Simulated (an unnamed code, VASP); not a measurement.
**SrZrO2: VASP beside the unnamed code**

```xyz
4
Lattice="5.4010 0.0000 0.0000 0.0000 3.5672 3.3701 0.0000 -3.5672 3.3701" Properties=species:S:1:pos:R:3 pbc="T T T"
Sr    2.7005    0.0000    5.9603
Zr    0.0000    0.0000    6.4007
O     2.7005   -1.6058    3.6998
O     2.7005    1.6058    3.6998
```

Alike in both runs: task single point; functional PBE; k mesh 4 × 4 × 4; occupations gaussian, width 0.1 eV; no spin polarisation.

|  | VASP | unnamed code |
| --- | --- | --- |
| version | VASP 6.6.1 | unnamed code |
| potentials or method | VASP PAW PBE potentials, release 64 (Sr_sv, Zr_sv, O), cutoff 520 eV | scalar-relativistic, plane waves, PAW |
| valence electrons in the cell | 34 | 34 |

|  | VASP | unnamed code | unnamed code less VASP |
| --- | --- | --- | --- |
| gap on the k mesh at the Fermi level (eV) | none | none | - |
| pressure (GPa) | -2.1 | -2.4 | -0.27 |
| traceless stress, the component that is largest in VASP (GPa) | 3.34 | 3.37 | +0.035 |
| rms of the force components (eV/Å) | 1.028 | 1.001 | -0.0278 |

Atom by atom the forces differ by 0.049 eV/Å (rms over components). A gap of «none» marks a metal or a gap that the smearing closes.

Run times:

|  | VASP | unnamed code |
| --- | --- | --- |
| wall time | not given | 7 s |
| run on | 1 core | 1 thread |
| processor | Intel Xeon 8259CL | Arm Neoverse V1 |
| launch command | `mpirun -np 1 vasp_std > vasp.out` | `dft run input.yaml --threads 1 --pin off --max-ram 2560MiB --backend cpu --events-out ev --progress --plain --runs-dir out` |

Each run was timed once on a host shared with other jobs, which can slow it. A run may also have computed things that aren't shown. The unnamed code was a development build.
